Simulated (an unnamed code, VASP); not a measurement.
**SiC in VASP and in the unnamed code**

```
Si C
1.0
     3.17231    0.00000    0.00000
    -1.58616    2.74730    0.00000
     0.00000    0.00000   15.56597
Si C
6 6
Direct
  0.00000 0.00000 0.12504
  0.00000 0.00000 0.62504
  0.33333 0.66667 0.29194
  0.66667 0.33333 0.79170
  0.33333 0.66667 0.95841
  0.66667 0.33333 0.45821
  0.00000 0.00000 0.99482
  0.00000 0.00000 0.50456
  0.33333 0.66667 0.17138
  0.66667 0.33333 0.66228
  0.33333 0.66667 0.83801
  0.66667 0.33333 0.32862
```

Change from the starting cell: mode 32 frozen in at -0.074 Å, equal normal strain along x, y and z +0.0250.

Alike in both runs: task single point; functional PBE; k mesh 12 × 12 × 2; occupations gaussian, width 0.05 eV; no spin polarisation.

|  | VASP | unnamed code |
| --- | --- | --- |
| version | VASP 6.6.1 | unnamed code |
| potentials or method | VASP PAW PBE potentials, release 64 (Si, C) | scalar-relativistic, plane waves, PAW |
| plane-wave cutoff (eV) | 520 | 520 |
| valence electrons in the cell | 48 | 48 |

VASP gave:

- gap on the k mesh at the Fermi level (eV): 1.96
- least direct gap on the mesh (eV): 3.04
- pressure (GPa): -12.8
- traceless stress, the component that is largest in VASP (GPa): 0.82
- rms of the force components (eV/Å): 0.749

Estimate the unnamed code's values.

gap on the k mesh at the Fermi level (eV): 1.96; least direct gap on the mesh (eV): 3.05; pressure (GPa): -12.8; traceless stress, the component that is largest in VASP (GPa): 0.82; rms of the force components (eV/Å): 0.749.

Atom by atom the forces differ by 0.001 eV/Å (rms over components).

Run times:

- unnamed code: 11 s of wall time on 4 threads of an Arm Neoverse N1, started by `dft run input.yaml --threads 4 --pin off --max-ram 8192MiB --backend cpu --events-out ev --progress --plain --runs-dir out`.

Each run was timed once on a host shared with other jobs, which can slow it. A time includes anything else that the run computed. The unnamed code was a development build.
